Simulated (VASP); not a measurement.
InSb, 2 atoms in the cell. The structure is cubic, space group F-43m (No. 216). The conventional cell has a = 6.520 Å, b = 6.520 Å, c = 6.520 Å, α = 90.00°, β = 90.00°, γ = 90.00°. In (site symmetry -43m) has 4 Sb at 2.82 Å within 3.7 Å. Sb (site symmetry -43m) has 4 In at 2.82 Å within 3.7 Å. 

* Program: VASP 6.6.1
* Task: single point
* Functional: PBEsol
* Potentials or basis: VASP PAW PBE potentials, release 64 (In_d, Sb)
* Cutoff: 500 eV
* k mesh: 12 × 12 × 12
* Occupations: gaussian, width 0.1 eV
* Spin: no spin polarisation
* Dipole correction: no
* Further INCAR settings: ALGO = Normal; EDIFF = 1e-06; NBANDS = 16

Potentials or basis: VASP PAW PBE potentials, release 64 (In_d, Sb).

The run is started by

```console
$ cat potpaw_PBE.64/In_d/POTCAR potpaw_PBE.64/Sb/POTCAR > POTCAR
$ mpirun -np 1 vasp_std > vasp.out
```

Hardware: 1 thread of Intel Xeon 8259CL (shared host).

How long does it take, and how much memory?

It took 57 s on 1 thread of Intel Xeon 8259CL, on a shared host, peak memory 0.25 GiB. Counts: scf iterations 12, k points 72.
